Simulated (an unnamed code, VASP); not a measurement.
# One calculation of TaZn2B3, two programs

```
Ta Zn B
1.0
     3.27169    0.00000    0.00000
     0.00000    4.69726    0.00000
     0.00000    0.00000    5.34759
Ta Zn B
1 2 3
Direct
  0.00000 0.00000 0.00000
  0.00000 0.50000 0.28878
  0.00000 0.50000 0.71122
  0.66610 0.50000 0.00000
  0.33390 0.50000 0.00000
  0.50000 0.50000 0.50000
```

Alike in both runs: task relaxation of cell and atoms; functional PBE; k mesh 6 × 4 × 4; occupations gaussian, width 0.1 eV; no spin polarisation.

|  | VASP | unnamed code |
| --- | --- | --- |
| version | VASP 6.6.1 | unnamed code |
| potentials or method | VASP PAW PBE potentials, release 64 (Ta_pv, Zn, B), cutoff 600 eV | scalar-relativistic, plane waves, PAW |
| valence electrons in the cell | 44 | 46 |

The unnamed code gave:

```
gap on the k mesh at the Fermi level, each at its own relaxed structure (eV)  : none
relaxed volume (Å³/atom)                                                      : 16.58
relaxed length of the cell vector where the two differ most in proportion (Å) : 3.002
```

Q: Estimate VASP's values.

A: gap on the k mesh at the Fermi level, each at its own relaxed structure (eV): none; relaxed volume (Å³/atom): 16.58; relaxed length of the cell vector where the two differ most in proportion (Å): 3.000.

A gap of «none» marks a metal or a gap that the smearing closes. VASP's potentials hold 44 valence electrons a cell and the unnamed code's 46, so a difference there can come from the potentials and not from the codes.

Neither program's run includes spin-orbit coupling. Noted on VASP's run: the volume moved by over 15 %.

How long it took:

|  | VASP | unnamed code |
| --- | --- | --- |
| wall time | not given | 203 s |
| run on | 1 core | 1 thread |
| processor | virtual AMD Turin | Arm Neoverse V1 |
| launch command | `mpirun -np 1 vasp_std > vasp.out` | `dft run input.yaml --threads 1 --pin off --max-ram 2560MiB --backend cpu --events-out ev --progress --plain --runs-dir out` |

Each time is that of a single run on a shared host, so it is rough. The unnamed code's time covers its whole relaxation, of 22 steps. The unnamed code was a development build. These times show the scale of the cost.
